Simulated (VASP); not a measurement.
Write the native input for VASP 6.6.1 that does the following.

```yaml
Task: relaxation of the atoms
Functional: LDA
Potentials_or_basis: VASP PAW LDA potentials, release 64 (Ta_pv)
Cutoff: 520 eV
k_mesh: 9 × 9 × 1
Occupations: gaussian, width 0.1 eV
Spin: no spin polarisation
Dipole_correction: yes
Atoms_held_fixed_from_0: "[0, 1]"
Further_INCAR_settings: ALGO = Normal; EDIFF = 1e-06; IBRION = 2; EDIFFG = -0.03; NSW = 70
```

The structure of Ta lies in POSCAR:

```
Ta
1.0
    3.2528679937      0.0000000000      0.0000000000
    0.0000000000      3.2528679937      0.0000000000
    0.0000000000      0.0000000000     18.8793019905
Ta
4
Selective dynamics
Direct
    0.5000000000      0.5000000000      0.3707764198  F F F
    0.0000000000      0.0000000000      0.4569254733  F F F
    0.5000000000      0.5000000000      0.5430745267  T T T
    0.0000000000      0.0000000000      0.6292235802  T T T
```

One way to write it, as run:

INCAR

```
  PREC = Accurate
  ENCUT = 520
  EDIFF = 1E-6
  ISMEAR = 0
  SIGMA = 0.1
  LREAL = False
  LASPH = True
  NELM = 80
  ALGO = Normal
  ISIF = 2
  LWAVE = False
  LCHARG = False
  LDIPOL = True
  IDIPOL = 3
  DIPOL = 0.5 0.5 0.500
  IBRION = 2
  NSW = 70
  EDIFFG = -0.03
```

KPOINTS

```
regular mesh
0
Gamma
  9 9 1
```

Potentials or basis: VASP PAW LDA potentials, release 64 (Ta_pv).

Run with:

```sh
$ cat potpaw_LDA.64/Ta_pv/POTCAR > POTCAR
$ mpirun -np 1 vasp_std > vasp.out
```

It gave:

```yaml
Energy_gained_by_relaxing: 18.9 meV/atom
Ionic_steps: 7
Band_gap_on_the_k_mesh: zero (bands 22 and 23 overlap by 0.39 eV)
```

Caveat: spin-orbit coupling is left out, which moves the levels of the heavy elements.

Wall time 2.9 min on 1 thread of Intel(R) Xeon(R) 6975P-C (Granite Rapids), with other jobs on the host, peak memory 0.25 GiB.
